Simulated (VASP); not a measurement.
# AlN (P6_3mc) in VASP: a series of runs

Runs on AlN. Level: PBE. Tasks: single point.

Program: VASP 6.6.1. These are calculated values, not measurements. Logs are shortened: lines on timing, memory, paths and dates and some standing lists are left out, and cuts for length are marked.

### 1 The cell of the first run

The structure is hexagonal, space group P6_3mc (No. 186). The conventional cell has a = 3.167 Å, b = 3.167 Å, c = 5.068 Å, α = 90.00°, β = 90.00°, γ = 120.00°. Al (site symmetry 3m) has 4 N at 1.93 Å within 2.6 Å. N (site symmetry 3m) has 4 Al at 1.93 Å within 2.6 Å.

### 2 Single point, PBE

The input, INCAR:

```
SYSTEM = AlN
PREC     = Accurate       ! precision mode
ENCUT    = 600            ! plane-wave cutoff, eV
EDIFF    = 1E-6           ! SCF threshold, eV
ISMEAR   = 0              ! smearing method
SIGMA    = 0.01           ! smearing width, eV
LREAL    = .False.        ! projectors in reciprocal space
LASPH    = .True.         ! aspherical terms in the spheres
NELM     = 120            ! most SCF steps
ALGO     = Normal         ! electronic algorithm
ISIF     = 2              ! what is computed and relaxed
LWAVE    = .False.        ! write WAVECAR
LCHARG   = .False.        ! write CHGCAR
GGA      = PE             ! functional
NBANDS   = 16             ! bands
GGA_COMPAT= .False.
```

The input, KPOINTS:

```
regular mesh
0
Gamma
  12 12 4
  0 0 0
```

The input, POSCAR:

```
AlN
1.0
    3.1673865144      0.0000000000      0.0000000000
   -1.5836932572      2.7430371016      0.0000000000
    0.0000000000      0.0000000000      5.0680219172
Al N
2 2
Direct
    0.3333333333      0.6666666667      0.0000000000
    0.6666666667      0.3333333333      0.5000000000
    0.3333333333      0.6666666667      0.3800000000
    0.6666666667      0.3333333333      0.8800000000
```

Potentials or basis: VASP PAW PBE potentials, release 64 (Al, N).

The run is started by

```
$ cat potpaw_PBE.64/Al/POTCAR potpaw_PBE.64/N/POTCAR > POTCAR
$ mpirun -np 1 vasp_std > vasp.out
```

OUTCAR:

```text
SYSTEM = AlN
   PREC = Accurate
   ENCUT = 600
   EDIFF = 1E-6
   ISMEAR = 0
   LREAL = .False.
   LASPH = .True.
   NELM = 120
   ISIF = 2
   GGA = PE

 ion  position               nearest neighbor table
   1  0.333  0.667  0.000-   3 1.93   4 1.93   4 1.93   4 1.93   2 3.12   2 3.12   2 3.12   2 3.12
                             2 3.12   2 3.12
   2  0.667  0.333  0.500-   4 1.93   3 1.93   3 1.93   3 1.93   1 3.12   1 3.12   1 3.12   1 3.12
                             1 3.12   1 3.12
   3  0.333  0.667  0.380-   1 1.93   2 1.93   2 1.93   2 1.93
   4  0.667  0.333  0.880-   2 1.93   1 1.93   1 1.93   1 1.93

  LATTYP: Found a hexagonal cell.
 ALAT       =     3.1673865144
 C/A-ratio  =     1.6000642467

  Lattice vectors:

 A1 = (   3.1673865144,   0.0000000000,   0.0000000000)
 A2 = (  -1.5836932572,   2.7430371016,   0.0000000000)
 A3 = (   0.0000000000,   0.0000000000,   5.0680219172)

Analysis of symmetry for initial positions (statically):
=====================================================================
 Subroutine PRICEL returns:
 Original cell was already a primitive cell.

 Routine SETGRP: Setting up the symmetry group for a
 hexagonal supercell.

 Subroutine GETGRP returns: Found 12 space group operations
 (whereof  6 operations were pure point group operations)
 out of a pool of 24 trial point group operations.

The static configuration has the point symmetry C_3v.
 The point group associated with its full space group is C_6v.

Analysis of symmetry for dynamics (positions and initial velocities):
=====================================================================
 Subroutine PRICEL returns:
 Original cell was already a primitive cell.

 Routine SETGRP: Setting up the symmetry group for a
 hexagonal supercell.

 Subroutine GETGRP returns: Found 12 space group operations
 (whereof  6 operations were pure point group operations)
 out of a pool of 24 trial point group operations.

The dynamic configuration has the point symmetry C_3v.
 The point group associated with its full space group is C_6v.

 Subroutine INISYM returns: Found 12 space group operations
 (whereof  6 operations are pure point group operations),
 and found     1 'primitive' translations

----------------------------------------------------------------------------------------

                                     Primitive cell

  volume of cell :      44.0323

  direct lattice vectors                    reciprocal lattice vectors
     3.167386514  0.000000000  0.000000000     0.315717705  0.182279707  0.000000000
    -1.583693257  2.743037102  0.000000000     0.000000000  0.364559415  0.000000000
     0.000000000  0.000000000  5.068021917     0.000000000  0.000000000  0.197315642

  length of vectors
     3.167386514  3.167386442  5.068021917     0.364559406  0.364559415  0.197315642

  position of ions in fractional coordinates (direct lattice)
     0.333333333  0.666666667  0.000000000
     0.666666667  0.333333333  0.500000000
     0.333333333  0.666666667  0.380000000
     0.666666667  0.333333333  0.880000000

  ion indices of the primitive-cell ions
   primitive index   ion index
                 1           1
                 2           2
                 3           3
                 4           4

----------------------------------------------------------------------------------------

 KPOINTS: regular mesh

Automatic generation of k-mesh.
 Grid dimensions read from file:
 generate k-points for:   12   12    4

 Generating k-lattice:

  Cartesian coordinates                     Fractional coordinates (reciprocal lattice)
     0.026309809  0.015189976  0.000000000     0.083333333  0.000000000  0.000000000
     0.000000000  0.030379951  0.000000000     0.000000000  0.083333333  0.000000000
     0.000000000  0.000000000  0.049328911     0.000000000  0.000000000  0.250000000

  Length of vectors
     0.030379951  0.030379951  0.049328911

  Shift w.r.t. Gamma in fractional coordinates (k-lattice)
     0.000000000  0.000000000  0.000000000

 Subroutine IBZKPT returns following result:
 ===========================================

 Found     57 irreducible k-points:

 Following reciprocal coordinates:
            Coordinates               Weight
  0.000000  0.000000  0.000000      1.000000
  0.083333  0.000000  0.000000      6.000000
  0.166667  0.000000  0.000000      6.000000
  0.250000  0.000000  0.000000      6.000000
  0.333333  0.000000  0.000000      6.000000
  0.416667  0.000000  0.000000      6.000000
[... 16 lines left out ...]
  0.250000  0.000000  0.250000     12.000000
  0.333333  0.000000  0.250000     12.000000
 [... further k-points ...]
   k-points           NKPTS =     57   k-points in BZ     NKDIM =     57   number of bands    NBANDS=     16
   number of dos      NEDOS =    301   number of ions     NIONS =      4
   total plane-waves  NPLWV =  31360
   dimension x,y,z NGX =    28 NGY =   28 NGZ =   40
   dimension x,y,z NGXF=    56 NGYF=   56 NGZF=   80
   ions per type =               2   2
   NGX,Y,Z   is equivalent  to a cutoff of  14.70, 14.70, 13.12 a.u.
   NGXF,Y,Z  is equivalent  to a cutoff of  29.39, 29.39, 26.24 a.u.
 SYSTEM =  AlN
   PREC   = accura    normal or accurate (medium, high low for compatibility)
   ISTART =      0    job   : 0-new  1-cont  2-samecut
   ICHARG =      2    charge: 1-file 2-atom 10-const
   ISPIN  =      1    spin polarized calculation?
   LNONCOLLINEAR =      F non collinear calculations
   LSORBIT =      F    spin-orbit coupling
   LASPH  =      T    aspherical Exc in radial PAW
   ENCUT  =  600.0 eV  44.10 Ry    6.64 a.u.   6.33  6.33 10.12*2*pi/ulx,y,z
   NELM   =    120;   NELMIN=  2; NELMDL= -5     # of ELM steps
   EDIFF  = 0.1E-05   stopping-criterion for ELM
   LREAL  =      F    real-space projection
   EDIFFG = 0.1E-04   stopping-criterion for IOM
   NSW    =      0    number of steps for IOM
   IBRION =     -1    ionic relax: 0-MD 1-quasi-New 2-CG
   NFREE  =      0    steps in history (QN), initial steepest desc. (CG)
   ISIF   =      2    stress and relaxation
   ISYM   =      2    0-nonsym 1-usesym 2-fastsym
   POTIM  = 0.5000    time-step for ionic-motion
   TEBEG  =    0.0;   TEEND  =   0.0 temperature during run
   PSTRESS=    0.0 pullay stress
   NELECT =      16.0000    total number of electrons
   NUPDOWN=      -1.0000    fix difference up-down
   EMIN   =  10.00;   EMAX   =-10.00  energy-range for DOS
   EFERMI =   0.00;   METHOD = LEGACY
   ISMEAR =     0;   SIGMA  =   0.01  broadening in eV -4-tet -1-fermi 0-gaus
   EFERMI_NEDOS =   21; number of points for ismear=-14 and -15
   IALGO  =     38    algorithm
   IMIX   =      4    mixing-type and parameters
     AMIX     =   0.40;   BMIX     =  1.00
     AMIX_MAG =   1.60;   BMIX_MAG =  1.00
  volume/ion in A,a.u.               =      11.01        74.29
  Fermi-wavevector in a.u.,A,eV,Ry     =   1.168219  2.207615 18.568368  1.364737
  Thomas-Fermi vector in A             =   2.304709
   LORBIT       =      0    0 simple, 1 ext, 2 COOP (PROOUT), +10 PAW based schemes
   GGA     = PE    functional components
   LHFCALC =     F    Hartree Fock is set to
   AEXX    =    0.0000 exact exchange contribution
   IVDW    =     0    specifies the selected vdW correction
   LEPSILON=     F    determine dielectric tensor
   LRPA    =     F    only Hartree local field effects (RPA)
 non-spin polarized calculation
 Gauss-broadening in eV      SIGMA  =   0.01
  energy-cutoff  :      600.00
  volume of cell :       44.03
 maximum number of plane-waves:      1496
 NGX is ok and might be reduce to    28

 number of electron      15.9999999 magnetization

 Free energy of the ion-electron system (eV)
  ---------------------------------------------------
  ext. energy  EPLUGINS =         0.00000000
  ---------------------------------------------------
  free energy    TOTEN  =       -29.75251784 eV

  energy without entropy =      -29.75251784  energy(sigma->0) =      -29.75251784

 E-fermi :   5.7127     XC(G=0): -10.6828

 val. band max:        5.6322985472   @ k =   0.0000   0.0000   0.0000
 cond. band min:       9.4054441268   @ k =   0.0000   0.0000   0.0000
 fundamental gap:      3.7731455796
 Fermi energy:         5.7127055884

 k-point     1 :       0.0000    0.0000    0.0000
  band No.  band energies     occupation
      1      -9.2211      2.00000
      2      -7.2298      2.00000
      3      -0.1127      2.00000
      4       4.8244      2.00000
      5       4.8244      2.00000
      6       5.4643      2.00000
[... 8 lines left out ...]
     15      18.3019      0.00000
     16      18.3019      0.00000

 k-point     2 :       0.0833    0.0000    0.0000
  band No.  band energies     occupation
      1      -9.1380      2.00000
      2      -7.1834      2.00000
      3      -0.0118      2.00000
      4       4.4224      2.00000
      5       4.7130      2.00000
      6       5.0429      2.00000
[... 8 lines left out ...]
     15      18.3332      0.00000
     16      18.3806      0.00000

 k-point     3 :       0.1667    0.0000    0.0000
  band No.  band energies     occupation
      1      -8.8964      2.00000
      2      -7.0569      2.00000
      3       0.2851      2.00000
      4       3.4464      2.00000
      5       4.1773      2.00000
      6       4.4493      2.00000
[... 8 lines left out ...]
     15      17.6439      0.00000
     16      18.1049      0.00000

 k-point     4 :       0.2500    0.0000    0.0000
  band No.  band energies     occupation
      1      -8.5214      2.00000
      2      -6.8904      2.00000
      3       0.7592      2.00000
      4       2.3171      2.00000
      5       3.2444      2.00000
      6       4.1453      2.00000
[... 8 lines left out ...]
     15      17.2366      0.00000
     16      18.5179      0.00000
[... 324 lines left out ...]
 k-point    22 :       0.1667    0.0000    0.2500
  band No.  band energies     occupation
      1      -8.6850      2.00000
      2      -7.4094      2.00000
      3       0.8813      2.00000
      4       3.4312      2.00000
      5       3.8440      2.00000
      6       4.5717      2.00000
[... 8 lines left out ...]
     15      17.6241      0.00000
     16      18.0607      0.00000

 k-point    23 :       0.2500    0.0000    0.2500
  band No.  band energies     occupation
      1      -8.3262      2.00000
      2      -7.1878      2.00000
      3       1.0384      2.00000
      4       2.4788      2.00000
      5       3.0888      2.00000
      6       4.2871      2.00000
[... 8 lines left out ...]
     15      17.5312      0.00000
     16      18.5350      0.00000

 k-point    24 :       0.3333    0.0000    0.2500
  band No.  band energies     occupation
      1      -7.8955      2.00000
      2      -6.9720      2.00000
      3       0.8248      2.00000
      4       1.7136      2.00000
      5       2.7656      2.00000
      6       4.0357      2.00000
[... 8 lines left out ...]
     15      17.4802      0.00000
     16      19.2749      0.00000

 [... further k-points ...]

------------------------ aborting loop because EDIFF is reached ----------------------------------------

  FORCE on cell =-STRESS in cart. coord.  units (eV):
  Direction    XX          YY          ZZ          XY          YZ          ZX
  --------------------------------------------------------------------------------------
  -------------------------------------------------------------------------------------
  Total       -1.9413539     -1.9413538     -1.4213038      0.0000000      0.0000000     -0.0000000
  in kB      -70.6389225    -70.6389182    -51.7161608      0.0000000      0.0000000     -0.0000000
  external PRESSURE =     -64.3313338 kB  Pullay stress =       0.0000000 kB

 VOLUME and BASIS-vectors are now :
 -----------------------------------------------------------------------------
  energy-cutoff  :      600.00
  volume of cell :       44.03
      direct lattice vectors                 reciprocal lattice vectors
     3.167386514  0.000000000  0.000000000     0.315717705  0.182279707  0.000000000
    -1.583693257  2.743037102  0.000000000     0.000000000  0.364559415  0.000000000
     0.000000000  0.000000000  5.068021917     0.000000000  0.000000000  0.197315642

 POSITION                                       TOTAL-FORCE (eV/Angst)
 -----------------------------------------------------------------------------------
     -0.00000      1.82869      0.00000        -0.000000     -0.000000     -0.091901
      1.58369      0.91435      2.53401        -0.000000      0.000000     -0.091901
     -0.00000      1.82869      1.92585         0.000000      0.000000      0.091901
      1.58369      0.91435      4.45986        -0.000000     -0.000000      0.091901
 -----------------------------------------------------------------------------------
    total drift:                               -0.000000      0.000000      0.000161

  FREE ENERGIE OF THE ION-ELECTRON SYSTEM (eV)
  ---------------------------------------------------
  free  energy   TOTEN  =       -29.7525178372 eV

  energy  without entropy=      -29.7525178372  energy(sigma->0) =      -29.75251784
```

Wall time 36 s (1 thread of Intel Xeon (Emerald Rapids), shared host); peak memory 0.19 GiB.

Results:

```
Free energy            : -29.7525 eV
Pressure               : -6.4 GPa
Largest force          : 0.092 eV/Å
Band gap on the k mesh : 3.77 eV
```

Forces on the atoms (eV/Å):
```
Al   0.000  0.000 -0.092
Al   0.000  0.000 -0.092
N    0.000  0.000  0.092
N    0.000  0.000  0.092
```

Caveat: the cell stands under tension.

### 3 Single point, PBE

This run uses another cell than the first one, of 10.17 Å³/atom.

The input, INCAR:

```
SYSTEM = AlN
PREC = Accurate
ENCUT = 600
EDIFF = 1E-6
ISMEAR = 0
SIGMA = 0.01
LREAL = .FALSE.
LASPH = .TRUE.
NELM = 120
ALGO = Normal
ISIF = 2
LWAVE = .FALSE.
LCHARG = .FALSE.
GGA = PE
NBANDS = 16
GGA_COMPAT = .FALSE.
```

The input, KPOINTS:

```
regular mesh
0
G
  12 12 4
  0 0 0
```

The input, POSCAR:

```
AlN
1.0
    3.0850792134      0.0000000000      0.0000000000
   -1.5425396067      2.6717568903      0.0000000000
    0.0000000000      0.0000000000      4.9363249477
Al N
2 2
Direct
    0.3333333333      0.6666666667      0.0000000000
    0.6666666667      0.3333333333      0.5000000000
    0.3333333333      0.6666666667      0.3800000000
    0.6666666667      0.3333333333      0.8800000000
```

Potentials or basis: VASP PAW PBE potentials, release 64 (Al, N).

The run is started by

```
$ cat potpaw_PBE.64/Al/POTCAR potpaw_PBE.64/N/POTCAR > POTCAR
$ mpirun -np 1 vasp_std > vasp.out
```

Run time: 45 s. Hardware: 1 thread of Intel Xeon (Emerald Rapids), shared host; peak memory 0.19 GiB.

The run converged. Its results:

| Property | Result |
| --- | --- |
| Free energy | -29.7295 eV |
| Pressure | 9.3 GPa |
| Largest force | 0.150 eV/Å |
| Band gap on the k mesh | 4.46 eV |

Forces in eV/Å, atoms in the order of the input:
```
Al   0.000  0.000 -0.150
Al   0.000  0.000 -0.150
N    0.000  0.000  0.150
N    0.000  0.000  0.150
```

Stress tensor (GPa, compression positive):
```
 8.77  0.00  0.00
 0.00  8.77  0.00
 0.00  0.00 10.27
```

Levels at points of the mesh, in eV from the valence-band top:
```
           k point  band 4  band 5  band 6  band 7  band 8  band 9  band 10  band 11  band 12  band 13
(0.00, 0.00, 0.00)   -0.84   -0.84   -0.19   -0.19    0.00    4.46     6.90    10.84    11.36    11.36
(0.50, 0.00, 0.00)   -4.19   -3.39   -2.10   -1.81   -0.67    5.88     5.92     8.44    10.50    11.07
(0.00, 0.00, 0.50)   -3.36   -0.52   -0.52   -0.52   -0.52    6.71     6.71    10.57    10.57    11.68
(0.50, 0.00, 0.50)   -5.68   -1.46   -1.46   -1.37   -1.37    5.42     5.42     9.46     9.46    12.15
```

Caveat: the cell stands under pressure. A k mesh can miss the band edges.
